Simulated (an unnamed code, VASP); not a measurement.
# One calculation of ZrSe2, two programs

```
Se Zr
1.0
     3.70882    0.00000    0.00000
    -1.85441    3.21193    0.00000
     0.00000    0.00000   30.12000
Se Zr
2 1
Direct
  0.33333 0.66667 0.23279
  0.66667 0.33333 0.33693
  0.00000 0.00000 0.28486
```

Alike in both runs: functional LDA; k mesh 12 × 12 × 1; occupations gaussian, width 0.03 eV; no spin polarisation.

The unnamed code relaxed the structure, and its values are those at the end. VASP's run is a single point on that final structure, the one shown.

```csv
,VASP,unnamed code
version,VASP 6.6.1,unnamed code
potentials or method,"VASP PAW LDA potentials, release 64 (Se, Zr_sv), cutoff 400 eV","scalar-relativistic, plane waves, PAW"
valence electrons in the cell,24,44
```

|  | VASP | unnamed code | unnamed code less VASP |
| --- | --- | --- | --- |
| gap on the k mesh at the Fermi level (eV) | 0.26 | 0.27 | +0.007 |
| least direct gap on the mesh (eV) | 1.00 | 1.01 | +0.012 |
| rms of the force components (eV/Å) | 0.019 | 0.000 | -0.0186 |

LDA's correlation is that of Perdew and Zunger in VASP and of Perdew and Wang (1992) in the unnamed code. VASP's potentials hold 24 valence electrons a cell and the unnamed code's 44, so a difference there can come from the potentials and not from the codes. The unnamed code's warnings: slab cell height set, structure snapped to symmetry, xc potential rough in thin density.

Run times:

|  | unnamed code | VASP |
| --- | --- | --- |
| wall time | 26 s | not given |
| run on | 4 threads | 1 core |
| processor | Intel Xeon Platinum 8259CL (Skylake/Cascade Lake) | Intel Xeon Platinum 8259CL (Skylake/Cascade Lake) |
| launch command | `dft run input.yaml --threads 4 --pin off --max-ram 11264MiB --backend cpu --events-out ev --progress --plain --runs-dir out` | `mpirun -np 1 vasp_std > vasp.out` |

Each time is that of a single run on a host shared with other jobs, which can slow it. The unnamed code's time covers its whole relaxation, of 6 steps. The unnamed code was a development build. These times show the scale of the cost.
